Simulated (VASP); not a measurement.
# SiH2F4 in VASP: further runs, part 2 of 2

VASP 6.6.1. Earlier steps stand in the parts before.

## 3. Single point, PBE+D3(BJ)

File INCAR:

```
PREC = Accurate
ENCUT = 520
EDIFF = 1E-6
ISMEAR = -1
SIGMA = 0.02
LREAL = False
LASPH = True
NELM = 120
ALGO = Normal
ISIF = 2
LWAVE = False
LCHARG = False
GGA = PE
IVDW = 12
NBANDS = 88
GGA_COMPAT = False
```

File KPOINTS:

```
Automatic mesh
0
Gamma
  1 1 1
```

File POSCAR:

```
SiH2F4
1.0
    8.1230960000      0.0000000000      0.0000000000
    0.0000000000      8.1230960000      0.0000000000
    0.0000000000      0.0000000000      8.1230960000
H Si F
8 4 16
Direct
    0.1822457841      0.0544127510      0.8944126722
    0.2355136514      0.0371779430      0.9650753851
    0.6597484506      0.2888923140      0.4515273487
    0.6163659767      0.2090582212      0.4253796828
    0.9204249217      0.6133252642      0.1673253646
    0.9737420314      0.6233830057      0.0914060353
    0.2466301026      0.6940580291      0.0341495410
    0.2766556003      0.7730180709      0.0767318274
    0.5957826917      0.4194336741      0.9486161434
    0.5889872531      0.8461059675      0.6064805833
    0.1983849508      0.3152861914      0.3402151101
    0.0828624948      0.8384980308      0.5702013124
    0.7094216294      0.4368654513      0.7889972001
    0.4184980702      0.3796705099      0.8727460564
    0.6528175957      0.2717683012      1.0560136185
    0.6015194207      0.5737221375      1.0706755158
    0.6932455310      0.9729049121      0.7053714495
    0.6916451560      0.6955106772      0.5437581927
    0.4593199440      0.7733381459      0.7331564221
    0.5209466932      0.9457108472      0.4556637026
    0.2774434772      0.1429381113      0.2886830342
    0.2468024507      0.3561819287      0.5201465057
    0.2616736279      0.4584705142      0.2224521291
    0.0019327606      0.3070873470      0.3129225606
    0.1638291607      1.0028811675      0.6231121730
   -0.0263815668      0.7373050866      0.6990930552
   -0.0323768179      0.8801447133      0.4238901030
    0.2084550029      0.7052606543      0.5057061987
```

Potentials or basis: VASP PAW PBE potentials, release 64 (H, Si, F).

Command:

```sh
cat potpaw_PBE.64/H/POTCAR potpaw_PBE.64/Si/POTCAR potpaw_PBE.64/F/POTCAR > POTCAR
mpirun -np 1 vasp_gam > vasp.out
```

OUTCAR:

```text
PREC = Accurate
   ENCUT = 520
   EDIFF = 1E-6
   ISMEAR = -1
   LREAL = False
   LASPH = True
   NELM = 120
   ISIF = 2
   GGA = PE
   IVDW = 12
 IVDW          = 12

 ion  position               nearest neighbor table
   1  0.182  0.054  0.894-   2 0.73
   2  0.236  0.037  0.965-   1 0.73
   3  0.660  0.289  0.452-   4 0.77
   4  0.616  0.209  0.425-   3 0.77
   5  0.920  0.613  0.167-   6 0.76
   6  0.974  0.623  0.091-   5 0.76
   7  0.247  0.694  0.034-   8 0.77
[... 332 lines left out ...]
  -------------------------------------------------------------------------------------
  Total       1.97041     0.98951     2.27623    -0.94638    -0.74016     2.75277
  in kB       5.88983     2.95778     6.80397    -2.82886    -2.21245     8.22840
  external pressure =        5.22 kB  Pullay stress =        0.00 kB

 VOLUME and BASIS-vectors are now :
 -----------------------------------------------------------------------------
  energy-cutoff  :      520.00
  volume of cell :      536.00
      direct lattice vectors                 reciprocal lattice vectors
     8.123096000  0.000000000  0.000000000     0.123105771  0.000000000  0.000000000
     0.000000000  8.123096000  0.000000000     0.000000000  0.123105771  0.000000000
     0.000000000  0.000000000  8.123096000     0.000000000  0.000000000  0.123105771

 POSITION                                       TOTAL-FORCE (eV/Angst)
 -----------------------------------------------------------------------------------
      1.48040      0.44200      7.26540        -0.328812      0.199175     -0.364543
      1.91310      0.30200      7.83940         0.348434     -0.091093      0.528102
      5.35920      2.34670      3.66780        -0.239516     -0.399439     -0.137392
      5.00680      1.69820      3.45540         0.269081      0.543994      0.121677
      7.47670      4.98210      1.35920         0.115401      0.033220     -0.228870
      7.90980      5.06380      0.74250        -0.167134     -0.018095      0.221272
[... 20 lines left out ...]
      7.86010      7.14950      3.44330        -0.923922      0.552836     -1.129469
      1.69330      5.72890      4.10790         0.662731      0.095423     -0.094924
 -----------------------------------------------------------------------------------
    total drift:                                0.002622     -0.003052     -0.004398

  FREE ENERGIE OF THE ION-ELECTRON SYSTEM (eV)
  ---------------------------------------------------
  free  energy   TOTEN  =      -140.2192318556 eV

  energy  without entropy=     -140.2192318556  energy(sigma->0) =     -140.21923186
```

OSZICAR:

```text
N       E                     dE             d eps       ncg     rms          rms(c)
DAV:   1     0.144465469000E+04    0.14447E+04   -0.76417E+04   176   0.143E+03
DAV:   2    -0.311530369879E+01   -0.14478E+04   -0.14056E+04   232   0.361E+02
DAV:   3    -0.148050936280E+03   -0.14494E+03   -0.14440E+03   200   0.124E+02
DAV:   4    -0.150496124142E+03   -0.24452E+01   -0.24385E+01   224   0.183E+01
DAV:   5    -0.150526402609E+03   -0.30278E-01   -0.30264E-01   208   0.201E+00    0.292E+01
DAV:   6    -0.139970394237E+03    0.10556E+02   -0.38680E+01   192   0.222E+01    0.160E+01
DAV:   7    -0.139354946523E+03    0.61545E+00   -0.11484E+00   208   0.447E+00    0.565E+00
DAV:   8    -0.139186809628E+03    0.16814E+00   -0.44977E-01   200   0.270E+00    0.191E+00
DAV:   9    -0.139186168705E+03    0.64092E-03   -0.96633E-02   216   0.117E+00    0.541E-01
DAV:  10    -0.139188100362E+03   -0.19317E-02   -0.74989E-03   208   0.418E-01    0.179E-01
DAV:  11    -0.139187787495E+03    0.31287E-03   -0.84310E-04   216   0.172E-01    0.532E-02
DAV:  12    -0.139187576299E+03    0.21120E-03   -0.46375E-04   208   0.134E-01    0.324E-02
DAV:  13    -0.139187460712E+03    0.11559E-03   -0.10002E-04   208   0.840E-02    0.240E-02
DAV:  14    -0.139187435619E+03    0.25092E-04   -0.71896E-05   216   0.535E-02    0.943E-03
DAV:  15    -0.139187434104E+03    0.15156E-05   -0.18546E-05   208   0.233E-02    0.514E-03
DAV:  16    -0.139187433429E+03    0.67487E-06   -0.24338E-06   136   0.849E-03
   1 F= -.14021923E+03 E0= -.14021923E+03  d E =-.284072E-11
```

stdout:

```text
POSCAR found type information on POSCAR H SiF
 POSCAR found :  3 types and      28 ions
 scaLAPACK will be used
 -----------------------------------------------------------------------------
|                                                                             |
|                                                                             |
|     You have a (more or less) 'large supercell' and for larger cells it     |
|     might be more efficient to use real-space projection operators.         |
|     Therefore, try LREAL= Auto in the INCAR file.                           |
|     Mind: For very accurate calculation, you might also keep the            |
|     reciprocal projection scheme (i.e. LREAL=.FALSE.).                      |
|                                                                             |
 -----------------------------------------------------------------------------

 LDA part: xc-table for (Slater+PW92), standard interpolation
 POSCAR, INCAR and KPOINTS ok, starting setup
 FFT: planning ... GRIDC
 FFT: planning ... GRID_SOFT
 FFT: planning ... GRID
 WAVECAR not read
 entering main loop
```

Wall time 2.2 min (1 thread of Intel Xeon 8481C, shared host); peak memory 0.47 GiB.

What came out:

| Quantity | Value |
| --- | --- |
| Free energy | -140.2192 eV |
| Pressure | 0.5 GPa |
| Largest force | 2.337 eV/Å |
| Dispersion energy per atom | -0.037 eV |

Forces on the atoms (eV/Å):
```
H   -0.329  0.199 -0.365
H    0.348 -0.091  0.528
H   -0.240 -0.399 -0.137
H    0.269  0.544  0.122
H    0.115  0.033 -0.229
H   -0.167 -0.018  0.221
H    0.219  0.562  0.268
H   -0.179 -0.493 -0.307
Si  -0.480  0.608 -0.814
Si  -0.197 -0.467  0.212
Si  -0.987 -0.192 -1.621
Si  -0.770 -2.203  0.124
F    0.009  0.239  0.620
F    0.245  0.340  0.496
F    0.372 -1.025  0.506
F   -0.171 -0.210 -0.772
F    0.851  0.667  0.646
F    0.143 -0.367 -0.381
F   -0.337  0.133 -0.172
F   -0.651 -0.125 -0.359
F   -0.198  0.385  0.059
F    0.146  0.114  1.073
F    0.170 -0.365  0.141
F    0.903 -0.112  0.393
F    0.578  0.788  0.663
F    0.597  0.808  0.309
F   -0.924  0.553 -1.129
F    0.663  0.095 -0.095
```

Caveat: the k points lie up to 0.77 Å⁻¹ apart.

## 4. Single point, PBE+D3(BJ)

INCAR is that of step 3.

KPOINTS is that of step 3.

File POSCAR:

```
SiH2F4
1.0
    8.1230960000      0.0000000000      0.0000000000
    0.0000000000      8.1230960000      0.0000000000
    0.0000000000      0.0000000000      8.1230960000
H Si F
8 4 16
Direct
    0.0345434795      0.2540780018      1.0041368463
    0.1045414212      0.1852988073      1.0114739503
    0.6420950830      0.2888307611      0.3688987549
    0.6575079255      0.3706345462      0.4098560450
    0.9065509013      0.5899597887     -0.0038409001
    0.9594494513      0.6656698382      0.0112395569
    0.2079625798      0.8200444757      0.1513462355
    0.1729020561      0.8617773322      0.0791939428
    0.5926188734      0.4059535921      0.9454646357
    0.5959796610      0.8651750515      0.6157258267
    0.1942855286      0.3146829731      0.3269812397
    0.0811513246      0.8199583016      0.5742761134
    0.7218799335      0.4167376577      0.7991411157
    0.4117641845      0.4037499988      0.8790613825
    0.6418981137      0.2551490220      1.0536992299
    0.5983802235      0.5681331354      1.0570846387
    0.7147521093      1.0011330655      0.6883705425
    0.7080551553      0.7248960249      0.5406313061
    0.4825253819      0.7962727512      0.7621970736
    0.4835348493      0.9363794297      0.4854799205
    0.2748213243      0.1433936026      0.2835249023
    0.2164076357      0.3514792882      0.5164902643
    0.2800410090      0.4480434554      0.2223167127
    0.0085681617      0.3172558837      0.2842881581
    0.1656388155      0.9747884304      0.6560922092
   -0.0009479144      0.7107265506      0.7213998210
   -0.0498455269      0.8850073913      0.4467508448
    0.2165184309      0.7162786209      0.4890499878
```

Command:

```sh
cat potpaw_PBE.64/H/POTCAR potpaw_PBE.64/Si/POTCAR potpaw_PBE.64/F/POTCAR > POTCAR
mpirun -np 1 vasp_gam > vasp.out
```

Wall time 55 s (1 thread of Intel Xeon 8481C, shared host); peak memory 0.47 GiB.

It converged, with:

| Item | Value |
| --- | --- |
| Free energy | -140.1921 eV |
| Pressure | 1.0 GPa |
| Largest force | 2.992 eV/Å |
| Dispersion energy per atom | -0.037 eV |

Forces in eV/Å, atoms in the order of the input:
```
H    1.007 -1.006 -0.042
H   -0.963  0.894 -0.305
H    0.009  0.074  0.060
H   -0.031 -0.065  0.010
H    0.283  0.332  0.163
H   -0.220 -0.371  0.042
H    0.245 -0.272  0.425
H   -0.213  0.264 -0.445
Si   0.364  1.632  0.208
Si   1.173 -1.311  2.420
Si   0.429 -0.721  0.858
Si  -1.067 -0.026  2.003
F   -0.217  0.024  0.017
F   -0.512 -0.531 -0.437
F   -0.041 -0.815  0.355
F    0.285 -0.374 -0.232
F    0.040  0.237  0.138
F   -0.520 -0.381  0.091
F    0.490  0.054 -0.443
F   -1.546  1.206 -2.110
F    0.030 -0.311  0.057
F    0.077 -0.027  0.188
F    0.872  1.221 -0.792
F   -1.468 -0.045  0.054
F    0.015  0.239  0.130
F    0.560  0.873 -1.370
F    0.188  0.052 -0.281
F    0.732 -0.849 -0.760
```

Stress tensor (GPa, compression positive):
```
 1.58  0.07  0.84
 0.07  0.68 -0.27
 0.84 -0.27  0.84
```

Levels at points of the mesh, in eV from the Fermi level:
| k point | band 65 | band 66 | band 67 | band 68 | band 69 | band 70 | band 71 | band 72 |
| --- | --- | --- | --- | --- | --- | --- | --- | --- |
| (0.00, 0.00, 0.00) | -1.11 | -1.03 | -0.72 | -0.52 | 7.07 | 8.35 | 8.62 | 8.98 |

Caveat: the k points lie up to 0.77 Å⁻¹ apart.

## 5. Overview

```tsv
cell	pressure (GPa)	largest force (eV/Å)
as given, atomic positions A	0.3	2.34
as given, atomic positions B	0.5	2.34
as given, atomic positions C	1.0	2.99
```

Alike in all rows: task single point; level PBE+D3(BJ); potentials or basis VASP PAW PBE potentials, release 64 (H, Si, F); no spin polarisation; k mesh 1 × 1 × 1; cutoff (eV) 520; smearing fermi-dirac 0.02 eV.

Caveats: all runs use coarse meshes.

Total energies depend on the potentials used, so only differences within one code and one set of settings carry meaning.
